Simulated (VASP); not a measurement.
# Lu (P6_3/mmc) in VASP: single point with PBEsol

Aim: the single point of Lu with PBEsol.

Everything below comes from runs of VASP 6.6.1. Logs are shortened: lines on timing, memory, paths and dates and some standing lists are left out, and cuts for length are marked.

### Step 1. The cell of the first run

It takes space group P6_3/mmc (No. 194, hexagonal). The conventional cell has a = 3.444 Å, b = 3.444 Å, c = 5.348 Å, α = 90.00°, β = 90.00°, γ = 120.00°. Lu (site symmetry -6m2) has 12 Lu at 3.33 to 3.44 Å within 4.4 Å.

### Step 2. Single point, PBEsol

File INCAR:

```
PREC = Accurate
ENCUT = 600
EDIFF = 1E-6
ISMEAR = 0
SIGMA = 0.1
LREAL = False
LASPH = True
NELM = 120
ALGO = Normal
ISIF = 2
LWAVE = False
LCHARG = False
GGA = PS
NBANDS = 32
GGA_COMPAT = False
```

File KPOINTS:

```
Automatic mesh
0
Gamma
  6 6 4
```

File POSCAR:

```
Lu
1.0
    3.4439491948      0.0000000028      0.0000000000
   -1.7219745998      2.9825474906      0.0000000000
    0.0000000000      0.0000000000      5.3478783777
Lu
2
Direct
    0.3333333333      0.6666666667      0.2500000000
    0.6666666667      0.3333333333      0.7500000000
```

Potentials or basis: VASP PAW PBE potentials, release 64 (Lu).

Command:

```bash
$ cat potpaw_PBE.64/Lu/POTCAR > POTCAR
$ mpirun -np 1 vasp_std > vasp.out
```

OUTCAR:

```text
PREC = Accurate
   ENCUT = 600
   EDIFF = 1E-6
   ISMEAR = 0
   LREAL = False
   LASPH = True
   NELM = 120
   ISIF = 2
   GGA = PS

 ion  position               nearest neighbor table
   1  0.333  0.667  0.250-   2 3.33   2 3.33   2 3.33   2 3.33   2 3.33   2 3.33
   2  0.667  0.333  0.750-   1 3.33   1 3.33   1 3.33   1 3.33   1 3.33   1 3.33

  LATTYP: Found a hexagonal cell.
 ALAT       =     3.4439491948
 C/A-ratio  =     1.5528331213

  Lattice vectors:

 A1 = (   3.4439491948,   0.0000000028,   0.0000000000)
 A2 = (  -1.7219745998,   2.9825474906,   0.0000000000)
 A3 = (   0.0000000000,   0.0000000000,   5.3478783777)

Analysis of symmetry for initial positions (statically):
=====================================================================
 Subroutine PRICEL returns:
 Original cell was already a primitive cell.

 Routine SETGRP: Setting up the symmetry group for a
 hexagonal supercell.

 Subroutine GETGRP returns: Found 24 space group operations
 (whereof 12 operations were pure point group operations)
 out of a pool of 24 trial point group operations.

The static configuration has the point symmetry D_3d.
 The point group associated with its full space group is D_6h.

Analysis of symmetry for dynamics (positions and initial velocities):
=====================================================================
 Subroutine PRICEL returns:
 Original cell was already a primitive cell.

 Routine SETGRP: Setting up the symmetry group for a
 hexagonal supercell.

 Subroutine GETGRP returns: Found 24 space group operations
 (whereof 12 operations were pure point group operations)
 out of a pool of 24 trial point group operations.

The dynamic configuration has the point symmetry D_3d.
 The point group associated with its full space group is D_6h.

 Subroutine INISYM returns: Found 24 space group operations
 (whereof 12 operations are pure point group operations),
 and found     1 'primitive' translations

----------------------------------------------------------------------------------------

                                     Primitive cell

  volume of cell :      54.9320

  direct lattice vectors                    reciprocal lattice vectors
     3.443949195  0.000000003  0.000000000     0.290364330  0.167641924  0.000000000
    -1.721974600  2.982547491  0.000000000    -0.000000000  0.335283848  0.000000000
     0.000000000  0.000000000  5.347878378     0.000000000  0.000000000  0.186990042

  length of vectors
     3.443949195  3.443949195  5.347878378     0.335283848  0.335283848  0.186990042

  position of ions in fractional coordinates (direct lattice)
     0.333333333  0.666666667  0.250000000
     0.666666667  0.333333333  0.750000000

  ion indices of the primitive-cell ions
   primitive index   ion index
                 1           1
                 2           2

----------------------------------------------------------------------------------------

 KPOINTS: Automatic mesh

Automatic generation of k-mesh.
 Grid dimensions read from file:
 generate k-points for:    6    6    4

 Generating k-lattice:

  Cartesian coordinates                     Fractional coordinates (reciprocal lattice)
     0.048394055  0.027940321  0.000000000     0.166666667  0.000000000  0.000000000
    -0.000000000  0.055880641  0.000000000     0.000000000  0.166666667  0.000000000
     0.000000000  0.000000000  0.046747510     0.000000000  0.000000000  0.250000000

  Length of vectors
     0.055880641  0.055880641  0.046747510

  Shift w.r.t. Gamma in fractional coordinates (k-lattice)
     0.000000000  0.000000000  0.000000000

 Subroutine IBZKPT returns following result:
 ===========================================

 Found     21 irreducible k-points:

 Following reciprocal coordinates:
            Coordinates               Weight
  0.000000  0.000000  0.000000      1.000000
  0.166667 -0.000000  0.000000      6.000000
  0.333333 -0.000000  0.000000      6.000000
  0.500000 -0.000000  0.000000      3.000000
  0.166667  0.166667  0.000000      6.000000
  0.333333  0.166667  0.000000     12.000000
[... 13 lines left out ...]
  0.333333  0.166667  0.500000     12.000000
  0.333333  0.333333  0.500000      2.000000
   k-points           NKPTS =     21   k-points in BZ     NKDIM =     21   number of bands    NBANDS=     32
   number of dos      NEDOS =    301   number of ions     NIONS =      2
   total plane-waves  NPLWV =  37632
   dimension x,y,z NGX =    28 NGY =   28 NGZ =   48
   dimension x,y,z NGXF=    56 NGYF=   56 NGZF=   96
   ions per type =               2
   NGX,Y,Z   is equivalent  to a cutoff of  13.52, 13.52, 14.92 a.u.
   NGXF,Y,Z  is equivalent  to a cutoff of  27.03, 27.03, 29.84 a.u.
 SYSTEM =  unknown system
   PREC   = accura    normal or accurate (medium, high low for compatibility)
   ISTART =      0    job   : 0-new  1-cont  2-samecut
   ICHARG =      2    charge: 1-file 2-atom 10-const
   ISPIN  =      1    spin polarized calculation?
   LNONCOLLINEAR =      F non collinear calculations
   LSORBIT =      F    spin-orbit coupling
   LASPH  =      T    aspherical Exc in radial PAW
   ENCUT  =  600.0 eV  44.10 Ry    6.64 a.u.   6.88  6.88 10.68*2*pi/ulx,y,z
   NELM   =    120;   NELMIN=  2; NELMDL= -5     # of ELM steps
   EDIFF  = 0.1E-05   stopping-criterion for ELM
   LREAL  =      F    real-space projection
   EDIFFG = 0.1E-04   stopping-criterion for IOM
   NSW    =      0    number of steps for IOM
   IBRION =     -1    ionic relax: 0-MD 1-quasi-New 2-CG
   NFREE  =      0    steps in history (QN), initial steepest desc. (CG)
   ISIF   =      2    stress and relaxation
   ISYM   =      2    0-nonsym 1-usesym 2-fastsym
   POTIM  = 0.5000    time-step for ionic-motion
   TEBEG  =    0.0;   TEEND  =   0.0 temperature during run
   PSTRESS=    0.0 pullay stress
   NELECT =      50.0000    total number of electrons
   NUPDOWN=      -1.0000    fix difference up-down
   EMIN   =  10.00;   EMAX   =-10.00  energy-range for DOS
   EFERMI =   0.00;   METHOD = LEGACY
   ISMEAR =     0;   SIGMA  =   0.10  broadening in eV -4-tet -1-fermi 0-gaus
   EFERMI_NEDOS =   21; number of points for ismear=-14 and -15
   IALGO  =     38    algorithm
   IMIX   =      4    mixing-type and parameters
     AMIX     =   0.40;   BMIX     =  1.00
     AMIX_MAG =   1.60;   BMIX_MAG =  1.00
  volume/ion in A,a.u.               =      27.47       185.35
  Fermi-wavevector in a.u.,A,eV,Ry     =   1.586559  2.998162 34.248180  2.517170
  Thomas-Fermi vector in A             =   2.685852
   LORBIT       =      0    0 simple, 1 ext, 2 COOP (PROOUT), +10 PAW based schemes
   GGA     = PS    functional components
   LHFCALC =     F    Hartree Fock is set to
   AEXX    =    0.0000 exact exchange contribution
   IVDW    =     0    specifies the selected vdW correction
   LEPSILON=     F    determine dielectric tensor
   LRPA    =     F    only Hartree local field effects (RPA)
 non-spin polarized calculation
 Gauss-broadening in eV      SIGMA  =   0.10
  energy-cutoff  :      600.00
  volume of cell :       54.93
 maximum number of plane-waves:      1858
 NGX is ok and might be reduce to    28

 number of electron      50.0000000 magnetization

 Free energy of the ion-electron system (eV)
  ---------------------------------------------------
  ext. energy  EPLUGINS =         0.00000000
  ---------------------------------------------------
  free energy    TOTEN  =        -9.93517662 eV

  energy without entropy =       -9.92348771  energy(sigma->0) =       -9.92933217

 E-fermi :   2.3592     XC(G=0): -11.0623

 val. band max:        2.2766907517   @ k =   0.3333   0.1667   0.2500
 cond. band min:       2.3848244545   @ k =   0.3333  -0.0000   0.0000
 fundamental gap:      0.1081337027
 Fermi energy:         2.3591798348

 k-point     1 :       0.0000    0.0000    0.0000
  band No.  band energies     occupation
      1     -53.7510      2.00000
      2     -53.7028      2.00000
      3     -24.7648      2.00000
      4     -24.2490      2.00000
      5     -24.2490      2.00000
      6     -24.1434      2.00000
[... 24 lines left out ...]
     31       5.8211      0.00000
     32       5.8211      0.00000

 k-point     2 :       0.1667   -0.0000    0.0000
  band No.  band energies     occupation
      1     -53.7430      2.00000
      2     -53.7005      2.00000
      3     -24.7122      2.00000
      4     -24.3482      2.00000
      5     -24.2829      2.00000
      6     -24.2471      2.00000
[... 24 lines left out ...]
     31       5.8442      0.00000
     32       5.9408      0.00000

 k-point     3 :       0.3333   -0.0000    0.0000
  band No.  band energies     occupation
      1     -53.7254      2.00000
      2     -53.6976      2.00000
      3     -24.5833      2.00000
      4     -24.5480      2.00000
      5     -24.4405      2.00000
      6     -24.3462      2.00000
[... 24 lines left out ...]
     31       7.2486      0.00000
     32       7.5881      0.00000

 k-point     4 :       0.5000   -0.0000    0.0000
  band No.  band energies     occupation
      1     -53.7143      2.00000
      2     -53.6984      2.00000
      3     -24.6479      2.00000
      4     -24.5314      2.00000
      5     -24.4864      2.00000
      6     -24.3763      2.00000
[... 24 lines left out ...]
     31       9.2342      0.00000
     32       9.3294      0.00000

 k-point     5 :       0.1667    0.1667    0.0000
  band No.  band energies     occupation
      1     -53.7301      2.00000
      2     -53.6980      2.00000
      3     -24.6203      2.00000
      4     -24.4512      2.00000
      5     -24.4397      2.00000
      6     -24.3031      2.00000
[... 479 lines left out ...]
     31       8.9266      0.00000
     32       8.9386      0.00000

 k-point    19 :       0.1667    0.1667    0.5000
  band No.  band energies     occupation
      1     -53.7141      2.00000
      2     -53.7141      2.00000
      3     -24.5672      2.00000
      4     -24.5672      2.00000
      5     -24.3009      2.00000
      6     -24.3009      2.00000
[... 24 lines left out ...]
     31       7.6393      0.00000
     32       7.6393      0.00000

 k-point    20 :       0.3333    0.1667    0.5000
  band No.  band energies     occupation
      1     -53.7064      2.00000
      2     -53.7064      2.00000
      3     -24.6588      2.00000
      4     -24.6588      2.00000
      5     -24.3741      2.00000
      6     -24.3741      2.00000
[... 24 lines left out ...]
     31       8.3765      0.00000
     32       8.3765      0.00000

 k-point    21 :       0.3333    0.3333    0.5000
  band No.  band energies     occupation
      1     -53.7038      2.00000
      2     -53.7038      2.00000
      3     -24.6314      2.00000
      4     -24.6314      2.00000
      5     -24.4701      2.00000
      6     -24.4701      2.00000
[... 24 lines left out ...]
     31       7.8130      0.00000
     32       7.8130      0.00000

------------------------ aborting loop because EDIFF is reached ----------------------------------------

  FORCE on cell =-STRESS in cart. coord.  units (eV):
  Direction    XX          YY          ZZ          XY          YZ          ZX
  --------------------------------------------------------------------------------------
  -------------------------------------------------------------------------------------
  Total        0.1791394      0.1791394     -0.0459896      0.0000000      0.0000000      0.0000000
  in kB        5.2248762      5.2248762     -1.3413565      0.0000000      0.0000000      0.0000000
  external PRESSURE =       3.0361320 kB  Pullay stress =       0.0000000 kB

 VOLUME and BASIS-vectors are now :
 -----------------------------------------------------------------------------
  energy-cutoff  :      600.00
  volume of cell :       54.93
      direct lattice vectors                 reciprocal lattice vectors
     3.443949195  0.000000003  0.000000000     0.290364330  0.167641924  0.000000000
    -1.721974600  2.982547491  0.000000000    -0.000000000  0.335283848  0.000000000
     0.000000000  0.000000000  5.347878378     0.000000000  0.000000000  0.186990042

 POSITION                                       TOTAL-FORCE (eV/Angst)
 -----------------------------------------------------------------------------------
     -0.00000      1.98836      1.33697        -0.000000      0.000000      0.000000
      1.72197      0.99418      4.01091         0.000000     -0.000000      0.000000
 -----------------------------------------------------------------------------------
    total drift:                               -0.000000      0.000000     -0.000000

  FREE ENERGIE OF THE ION-ELECTRON SYSTEM (eV)
  ---------------------------------------------------
  free  energy   TOTEN  =        -9.9351766242 eV

  energy  without entropy=       -9.9234877125  energy(sigma->0) =       -9.92933217
```

Wall time 79 s (1 thread of Intel Xeon 8481C, shared host); peak memory 0.21 GiB.

What came out:

```yaml
Free_energy: -9.9352 eV
Pressure: 0.3 GPa
Band_gap_on_the_k_mesh: zero (bands 25 and 26 overlap by 1.91 eV)
```

Stress tensor (GPa, compression positive):
```
 0.52  0.00  0.00
 0.00  0.52  0.00
 0.00  0.00 -0.13
```

Caveat: the PAW data sets were made with another functional, which shifts forces and pressure a little; spin-orbit coupling is left out, which moves the levels of the heavy elements.

The gap in the log of VASP goes by the Fermi energy; the results here count the filled bands.